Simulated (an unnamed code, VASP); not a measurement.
**Ru: VASP beside the unnamed code**

```
Ru
1.0
     2.68952    0.00000    0.00000
    -1.34476    2.32920    0.00000
     0.00000    0.00000    4.25192
Ru
2
Direct
  0.33333 0.66667 0.25000
  0.66667 0.33333 0.75000
```

Alike in both runs: functional PBEsol; k mesh 18 × 18 × 10; occupations gaussian, width 0.1 eV; no spin polarisation.

The unnamed code relaxed the structure, and its values are those at the end. VASP's run is a single point on that final structure, the one shown.

```csv
,VASP,unnamed code
version,VASP 6.6.1,unnamed code
potentials or method,"VASP PAW PBE potentials, release 64 (Ru_pv)","scalar-relativistic, plane waves, PAW"
plane-wave cutoff (eV),520,420
valence electrons in the cell,28,32
```

|  | VASP | unnamed code | unnamed code less VASP |
| --- | --- | --- | --- |
| gap on the k mesh at the Fermi level (eV) | none | none | - |
| pressure (GPa) | 0.0 | 0.0 | +0.01 |

VASP's potentials were made for PBE, not for PBEsol. A gap of «none» marks a metal or a gap that the smearing closes. The functional is the same, so the differences come from potentials, cutoffs and numerics. VASP's potentials hold 28 valence electrons a cell and the unnamed code's 32, so a difference there can come from the potentials and not from the codes.

How long it took:

- unnamed code: 29 s of wall time on 1 thread of an Arm Neoverse V2, started by `dft run input.yaml --threads 1 --pin off --max-ram 2560MiB --backend cpu --events-out ev --progress --plain --runs-dir out`.

Each time is that of a single run on a shared host, so it is rough. The unnamed code's time covers its whole relaxation, of 5 steps. The unnamed code was a development build.
